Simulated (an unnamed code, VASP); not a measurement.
One calculation of Cr2Si6Mo, two programs

```
Cr Si Mo
1.0
     2.25240   -3.87773    0.00000
     2.25240    3.87773    0.00000
     0.00000    0.00000    6.44224
Cr Si Mo
2 6 1
Cartesian
  1.1262 1.9389 2.1590
  1.1262 -1.9389 4.2833
  3.4028 -0.6558 4.2591
  2.2524 2.5868 0.0000
  3.4028 0.6558 2.1832
  1.1020 0.6558 4.2591
  2.2524 -2.5868 0.0000
  1.1020 -0.6558 2.1832
  2.2524 0.0000 0.0000
```

Alike in both runs: functional PBE; k mesh 10 × 10 × 6; occupations gaussian, width 0.01 eV; no spin polarisation.

The unnamed code relaxed the structure, and its values are those at the end. VASP's run is a single point on that final structure, the one shown.

|  | VASP | unnamed code |
| --- | --- | --- |
| version | VASP 6.6.1 | unnamed code |
| potentials or method | VASP PAW PBE potentials, release 64 (Cr_pv, Si, Mo_sv) | scalar-relativistic, plane waves, PAW |
| plane-wave cutoff (eV) | 500 | 420 |
| valence electrons in the cell | 62 | 66 |

|  | VASP | unnamed code | unnamed code less VASP |
| --- | --- | --- | --- |
| gap on the k mesh at the Fermi level (eV) | 0.23 | 0.24 | +0.002 |
| least direct gap on the mesh (eV) | 0.43 | 0.43 | +0.004 |
| pressure (GPa) | -0.1 | 0.0 | +0.08 |
| rms of the force components (eV/Å) | 0.006 | 0.003 | -0.0034 |

With one functional, cell and mesh, what is left measures potentials, basis and numerics. VASP's potentials hold 62 valence electrons a cell and the unnamed code's 66, so a difference there can come from the potentials and not from the codes.

Run times:

|  | unnamed code | VASP |
| --- | --- | --- |
| wall time | 48 s | not given |
| run on | 4 threads | 1 core |
| processor | Intel Xeon at 2.7 GHz | Intel Xeon Platinum 8375C (Ice Lake) |
| launch command | `dft run input.yaml --threads 4 --pin off --max-ram 8192MiB --backend cpu --events-out ev --progress --plain --runs-dir out` | `mpirun -np 1 vasp_std > vasp.out` |

Each run was timed once on a host shared with other jobs, which can slow it. The unnamed code's time covers its whole relaxation, of 3 steps. The unnamed code was a development build.
